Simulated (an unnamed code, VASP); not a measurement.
Ga3Sb in VASP and in the unnamed code

```
CELL_PARAMETERS angstrom
-2.15880 2.15880 4.76048
2.15880 -2.15880 4.76048
2.15880 2.15880 -4.76048
ATOMIC_POSITIONS crystal
Sb 0.98988 0.98782 0.98848
Ga 0.50142 0.49933 0.00629
Ga 0.25441 0.74652 0.49721
Ga 0.75319 0.25337 0.50832
```

Change from the starting cell: atoms moved at random, drawn with an rms of 0.05 Å.

Alike in both runs: task single point; functional PBEsol; k mesh 9 × 9 × 9; occupations fermi-dirac, width 0.05 eV; no spin polarisation.

|  | VASP | unnamed code |
| --- | --- | --- |
| version | VASP 6.6.1 | unnamed code |
| potentials or method | VASP PAW PBE potentials, release 64 (Sb, Ga_d), cutoff 520 eV | all-electron LAPW, scalar-relativistic |

The unnamed code gave:

| Item | Value |
| --- | --- |
| gap on the k mesh at the Fermi level (eV) | none |
| pressure (GPa) | -3.5 |
| traceless stress, the component that is largest in VASP (GPa) | 0.58 |
| rms of the force components (eV/Å) | 0.059 |

Problem. Estimate VASP's values.

Solution. gap on the k mesh at the Fermi level (eV): none; pressure (GPa): -3.5; traceless stress, the component that is largest in VASP (GPa): 0.58; rms of the force components (eV/Å): 0.060.

VASP's potentials were made for PBE, not for PBEsol. Atom by atom the forces differ by 0.001 eV/Å (rms over components). A gap of «none» marks a metal or a gap that the smearing closes. The unnamed code ran all-electron here, and VASP with PAW potentials.

Neither program's run includes spin-orbit coupling.

Run times:

|  | VASP | unnamed code |
| --- | --- | --- |
| wall time | not given | 299 s |
| run on | 1 core | 2 threads |
| processor | Intel Xeon 6975P-C (Granite Rapids) | Intel Xeon Platinum 8259CL (Skylake/Cascade Lake) |
| launch command | `mpirun -np 1 vasp_std > vasp.out` | `dft run input.yaml --threads 2 --pin off --max-ram 8192MiB --backend cpu --events-out ev --progress --plain --runs-dir out` |

Each run was timed once on a host shared with other jobs, which can slow it. A run may also have computed things that aren't shown. The unnamed code was a development build. These times show the scale of the cost.
